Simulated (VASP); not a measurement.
## YTaTe2I: single point with PBE

YTaTe2I:

```
CELL_PARAMETERS angstrom
3.79016 0.00000 0.00000
0.00000 3.79016 0.00000
0.00000 0.00000 13.72967
ATOMIC_POSITIONS crystal
Y 0.50000 0.50000 0.50000
Ta 0.00000 0.00000 0.00000
Te 0.50000 0.50000 0.71440
Te 0.50000 0.50000 0.28560
I 0.50000 0.50000 0.00000
```

The cell was generated, and may not be a known phase.

```json
{"Program": "VASP 6.6.1", "Task": "single point", "Functional": "PBE", "Potentials or basis": "VASP PAW PBE potentials, release 64 (Y_sv, Ta_pv, Te, I)", "Cutoff": "520 eV", "k mesh": "4 × 4 × 2", "Occupations": "gaussian, width 0.2 eV", "Spin": "no spin polarisation", "Dipole correction": "no", "Further INCAR settings": "ALGO = Normal; EDIFF = 1e-06; NBANDS = 28"}
```

* Pressure: 0.0 GPa
* Largest force: 0.048 eV/Å
* Band gap on the k mesh: zero (an odd number of electrons rules out a gap without spin polarisation)

Forces in eV/Å, atoms in the order of the input:
```
Y    0.000  0.000  0.000
Ta   0.000  0.000  0.000
Te   0.000  0.000 -0.048
Te   0.000  0.000  0.048
I    0.000  0.000  0.000
```

Stress tensor (GPa, compression positive):
```
 0.02  0.00  0.00
 0.00  0.02  0.00
 0.00  0.00 -0.15
```

Levels at points of the mesh, in eV from the Fermi level:
```
           k point  band 16  band 17  band 18  band 19  band 20  band 21  band 22  band 23  band 24  band 25
(0.00, 0.00, 0.00)    -1.81    -1.64    -1.15    -0.27     0.03     0.03     0.07     0.36     0.36     0.58
(0.50, 0.00, 0.00)    -2.42    -1.13    -0.23    -0.12     0.26     0.39     0.74     0.78     1.10     1.28
(0.50, 0.50, 0.00)    -2.25    -2.25    -1.76    -1.32    -1.32    -0.66    -0.43    -0.41     0.35     1.18
(0.00, 0.00, 0.50)    -2.44    -1.38    -1.15    -0.16     0.07     0.07     0.07     0.28     0.28     0.64
(0.50, 0.00, 0.50)    -2.21    -1.41    -0.21    -0.16     0.26     0.39     0.75     0.90     1.09     1.27
(0.50, 0.50, 0.50)    -2.33    -2.33    -1.52    -1.29    -1.29    -0.73    -0.66    -0.41     0.35     1.18
```

Run time: 2.6 min on 1 thread of Intel Xeon 8259CL (shared host), peak memory 0.34 GiB.

Caveat: the k points lie up to 0.41 Å⁻¹ apart, too coarse for converged energies and pressures of a metal; spin-orbit coupling is left out, which moves the levels of the heavy elements; this functional lacks dispersion, which binds layers or chains, so the pressure and a relaxed spacing across them are unreliable; an odd number of electrons without spin polarisation forces a metal; a magnetic or distorted state may lie lower.
